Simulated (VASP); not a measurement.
Runs of VASP 6.6.1 on C. The structure is that of space group Fmmm (No. 69), or close to it. The cells are those of the table. 

| cell | pressure (GPa) | largest force (eV/Å) |
| --- | --- | --- |
| a = 2.539, b = 2.539, c = 8.707 Å, angles 90.0, 90.0, 118.9°, 4 atoms | -18.4 | 0.06 |
| a = 2.611, b = 2.611, c = 8.707 Å, angles 90.0, 90.0, 122.2°, 4 atoms | -23.0 | 0.02 |
| a = 2.596, b = 2.596, c = 8.707 Å, angles 90.0, 90.0, 118.9°, 4 atoms | (a) | 0.04 |
| a = 2.553, b = 2.553, c = 8.707 Å, angles 90.0, 90.0, 117.8°, 4 atoms | -23.0 | 0.07 |

Alike in all rows: task single point; level PBE; potentials or basis VASP PAW PBE potentials, release 64 (C); no spin polarisation; k mesh 18 × 18 × 6; cutoff (eV) 520; smearing gaussian 0.15 eV.

Q: Fill in the values left out.

A: (a) -27.7.

Caveats: this functional lacks dispersion, which binds layers or chains, so the pressure and a relaxed spacing across them are unreliable; the stress differs along the axes, from -47 to -0 GPa (at least some runs); the stress differs along the axes, from -34 to -0 GPa (at least some runs); the stress differs along the axes, from -46 to -0 GPa (at least some runs).

Run times: 4 timed runs behind this (PBE single point; inputs of 4 atoms) took 98 s to 1.8 min of wall time each, on one MPI rank of Intel Xeon 6975P-C (Granite Rapids). Launch command: `mpirun -np 1 vasp_std > vasp.out`. The hosts were shared with other jobs.
